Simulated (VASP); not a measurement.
# Au (Fm-3m) in VASP: relaxation of volume and atoms at fixed shape with LDA

Aim: the relaxation of volume and atoms at fixed shape of Au with LDA.

All numbers are computed with VASP 6.6.1; they aren't measurements. Logs are shortened: lines on timing, memory, paths and dates and some standing lists are left out, and cuts for length are marked.

**1. The cell of the first run**

Symmetry: Fm-3m, No. 225, cubic system. The conventional cell has a = 4.070 Å, b = 4.070 Å, c = 4.070 Å, α = 90.00°, β = 90.00°, γ = 90.00°. Au (site symmetry m-3m) has 12 Au at 2.88 Å within 3.8 Å.

**2. Relaxation of volume and atoms at fixed shape, LDA**

Input file INCAR:

```
ALGO = Normal
EDIFF = 1E-7
EDIFFG = -0.01
ENCUT = 500
GGA = CA
GGA_COMPAT = F
IBRION = 2
ISIF = 8
ISMEAR = 1
LASPH = T
LCHARG = F
LREAL = F
LWAVE = F
NELM = 120
NELMIN = 4
NSW = 60
PREC = Accurate
SIGMA = 0.1
```

Input file KPOINTS:

```
k-points
0
Gamma
  10 10 10
```

Input file POSCAR:

```
Au
1.0
    0.0000000000      2.0350000000      2.0350000000
    2.0350000000      0.0000000000      2.0350000000
    2.0350000000      2.0350000000      0.0000000000
Au
1
Direct
    0.0000000000      0.0000000000      0.0000000000
```

Potentials or basis: VASP PAW LDA potentials, release 64 (Au).

Started as:

```console
$ cat potpaw_LDA.64/Au/POTCAR > POTCAR
$ mpirun -np 1 vasp_std > vasp.out
```

OUTCAR:

```text
EDIFF = 1E-7
   EDIFFG = -0.01
   ENCUT = 500
   GGA = CA
   IBRION = 2
   ISIF = 8
   ISMEAR = 1
   LASPH = T
   LREAL = F
   NELM = 120
   NELMIN = 4
   NSW = 60
   PREC = Accurate

 ion  position               nearest neighbor table
   1  0.000  0.000  0.000-

  LATTYP: Found a face centered cubic cell.
 ALAT       =     4.0700000000

  Lattice vectors:

 A1 = (   0.0000000000,   2.0350000000,   2.0350000000)
 A2 = (   2.0350000000,   0.0000000000,   2.0350000000)
 A3 = (   2.0350000000,   2.0350000000,   0.0000000000)

Analysis of symmetry for initial positions (statically):
=====================================================================
 Subroutine PRICEL returns:
 Original cell was already a primitive cell.

 Routine SETGRP: Setting up the symmetry group for a
 face centered cubic supercell.

 Subroutine GETGRP returns: Found 48 space group operations
 (whereof 48 operations were pure point group operations)
 out of a pool of 48 trial point group operations.

The static configuration has the point symmetry O_h .

Analysis of symmetry for dynamics (positions and initial velocities):
=====================================================================
 Subroutine PRICEL returns:
 Original cell was already a primitive cell.

 Routine SETGRP: Setting up the symmetry group for a
 face centered cubic supercell.

 Subroutine GETGRP returns: Found 48 space group operations
 (whereof 48 operations were pure point group operations)
 out of a pool of 48 trial point group operations.

The dynamic configuration has the point symmetry O_h .

 Subroutine INISYM returns: Found 48 space group operations
 (whereof 48 operations are pure point group operations),
 and found     1 'primitive' translations

----------------------------------------------------------------------------------------

                                     Primitive cell

  volume of cell :      16.8548

  direct lattice vectors                    reciprocal lattice vectors
     0.000000000  2.035000000  2.035000000    -0.245700246  0.245700246  0.245700246
     2.035000000  0.000000000  2.035000000     0.245700246 -0.245700246  0.245700246
     2.035000000  2.035000000  0.000000000     0.245700246  0.245700246 -0.245700246

  length of vectors
     2.877924599  2.877924599  2.877924599     0.425565309  0.425565309  0.425565309

[... 87 lines left out ...]
   TEBEG  =    0.0;   TEEND  =   0.0 temperature during run
   PSTRESS=    0.0 pullay stress
   NELECT =      11.0000    total number of electrons
   NUPDOWN=      -1.0000    fix difference up-down
   EMIN   =  10.00;   EMAX   =-10.00  energy-range for DOS
   EFERMI =   0.00;   METHOD = LEGACY
   ISMEAR =     1;   SIGMA  =   0.10  broadening in eV -4-tet -1-fermi 0-gaus
   EFERMI_NEDOS =   21; number of points for ismear=-14 and -15
   IALGO  =     38    algorithm
   IMIX   =      4    mixing-type and parameters
     AMIX     =   0.40;   BMIX     =  1.00
     AMIX_MAG =   1.60;   BMIX_MAG =  1.00
  volume/ion in A,a.u.               =      16.85       113.74
  Fermi-wavevector in a.u.,A,eV,Ry     =   1.420032  2.683470 27.436005  2.016489
  Thomas-Fermi vector in A             =   2.540990
   LORBIT       =      0    0 simple, 1 ext, 2 COOP (PROOUT), +10 PAW based schemes
   GGA     = CA    functional components
   LHFCALC =     F    Hartree Fock is set to
   AEXX    =    0.0000 exact exchange contribution
   IVDW    =     0    specifies the selected vdW correction
   LEPSILON=     F    determine dielectric tensor
   LRPA    =     F    only Hartree local field effects (RPA)
 conjugate gradient relaxation of ions
 non-spin polarized calculation
 Methfessel and Paxton  Order N= 1 SIGMA  =   0.10
  energy-cutoff  :      500.00
  volume of cell :       16.85
 maximum number of plane-waves:       444
 NGX is ok and might be reduce to    24

--------------------------------------- Ionic step        1  -------------------------------------------

 number of electron      10.9999999 magnetization

 Free energy of the ion-electron system (eV)
  ---------------------------------------------------
  ext. energy  EPLUGINS =         0.00000000
  ---------------------------------------------------
  free energy    TOTEN  =        -4.42052106 eV

  energy without entropy =       -4.42089374  energy(sigma->0) =       -4.42064528

------------------------ aborting loop because EDIFF is reached ----------------------------------------

  FORCE on cell =-STRESS in cart. coord.  units (eV):
  Direction    XX          YY          ZZ          XY          YZ          ZX
  --------------------------------------------------------------------------------------
  -------------------------------------------------------------------------------------
  Total       -0.2226682     -0.2226682     -0.2226682      0.0000000     -0.0000000      0.0000000
  in kB      -21.1663299    -21.1663299    -21.1663299      0.0000000     -0.0000000      0.0000000
  external PRESSURE =     -21.1663299 kB  Pullay stress =       0.0000000 kB
[... 57 lines left out ...]
--------------------------------------- Ionic step        3  -------------------------------------------

 number of electron      10.9999999 magnetization

 Free energy of the ion-electron system (eV)
  ---------------------------------------------------
  ext. energy  EPLUGINS =         0.00000000
  ---------------------------------------------------
  free energy    TOTEN  =        -4.42181619 eV

  energy without entropy =       -4.42253658  energy(sigma->0) =       -4.42205632

 E-fermi :   9.6543     XC(G=0): -13.1129

 val. band max:        9.5149722260   @ k =   0.5000   0.2000   0.1000
 cond. band min:       9.6823305818   @ k =   0.5000   0.1000   0.0000
 fundamental gap:      0.1673583558
 Fermi energy:         9.6543156608

 k-point     1 :       0.0000    0.0000    0.0000
  band No.  band energies     occupation
      1      -0.4850      2.00000
      2       4.8391      2.00000
      3       4.8391      2.00000
      4       4.8391      2.00000
      5       6.4412      2.00000
      6       6.4412      2.00000
      7      24.1203      0.00000
      8      28.2071      0.00000
      9      28.2071      0.00000
[... 265 lines left out ...]
 k-point    24 :       0.4000    0.3000    0.0000
  band No.  band energies     occupation
      1       2.7460      2.00000
      2       3.2059      2.00000
      3       5.9687      2.00000
      4       6.7367      2.00000
      5       7.6206      2.00000
      6       8.2015      2.00000
      7      19.5386      0.00000
      8      21.9520      0.00000
      9      22.0651      0.00000

 [... further k-points ...]
[... 5 lines left out ...]
  --------------------------------------------------------------------------------------
  -------------------------------------------------------------------------------------
  Total       -0.0023090     -0.0023090     -0.0023090     -0.0000000      0.0000000     -0.0000000
  in kB       -0.2220030     -0.2220030     -0.2220030     -0.0000000      0.0000000     -0.0000000
  external PRESSURE =      -0.2220030 kB  Pullay stress =       0.0000000 kB
[... 16 lines left out ...]
  FREE ENERGIE OF THE ION-ELECTRON SYSTEM (eV)
  ---------------------------------------------------
  free  energy   TOTEN  =        -4.4218161936 eV

  energy  without entropy=       -4.4225365815  energy(sigma->0) =       -4.42205632

 reached required accuracy - stopping structural energy minimisation
```

CONTCAR:

```text
Au
   1.00000000000000
     0.0000000000000000    2.0272807033244016    2.0272807033244016
     2.0272807033244016    0.0000000000000000    2.0272807033244016
     2.0272807033244016    2.0272807033244016    0.0000000000000000
  Au
     1
Direct
     0.0000000000000000    0.0000000000000000    0.0000000000000000

  0.00000000E+00  0.00000000E+00  0.00000000E+00
```

It took 16 s on 1 thread of Intel Xeon 8481C, shared host; peak memory 0.14 GiB.

What came out:

```
Free energy                           : -4.4218 eV
Relaxed volume                        : 16.66 Å³/atom
Relaxed cell                          : a = 2.867 Å, b = 2.867 Å, c = 2.867 Å, α = 60.00°, β = 60.00°, γ = 60.00°
Space group after relaxing (to 0.1 Å) : Fm-3m (No. 225)
Energy gained by relaxing             : 1.3 meV/atom
Ionic steps                           : 3
Pressure after relaxing               : 0.0 GPa
Band gap on the k mesh                : zero (an odd number of electrons rules out a gap without spin polarisation)
```

Step by step:
| step | energy change (eV) | largest force (eV/Å) | pressure (GPa) | volume (Å³) |
| --- | --- | --- | --- | --- |
| 1 | 0.0000 | 0.0000 | -2.12 | 16.85 |
| 2 | 0.0032 | 0.0000 | 4.30 | 16.32 |
| 3 | -0.0013 | 0.0000 | -0.02 | 16.66 |

Final structure:
```yaml
crystal:
  lattice:
    - [0.00000, 2.02728, 2.02728]
    - [2.02728, 0.00000, 2.02728]
    - [2.02728, 2.02728, 0.00000]
  atoms:
    - { symbol: Au, position: [0.00000, 0.00000, 0.00000] }
```

Levels at points of the mesh, in eV from the Fermi level:
| k point | band 4 | band 5 | band 6 | band 7 | band 8 | band 9 |
| --- | --- | --- | --- | --- | --- | --- |
| (0.00, 0.00, 0.00) | -4.82 | -3.21 | -3.21 | 14.47 | 18.55 | 18.55 |
| (0.50, 0.00, 0.00) | -1.96 | -1.96 | -1.10 | 3.19 | 13.93 | 17.20 |
| (0.50, 0.50, 0.00) | -1.62 | -1.62 | 0.91 | 5.95 | 10.00 | 10.00 |

Caveat: spin-orbit coupling is left out, which moves the levels of the heavy elements. Zero-point motion and thermal expansion aren't in these numbers.

The gap in the log of VASP goes by the Fermi energy; the results here count the filled bands.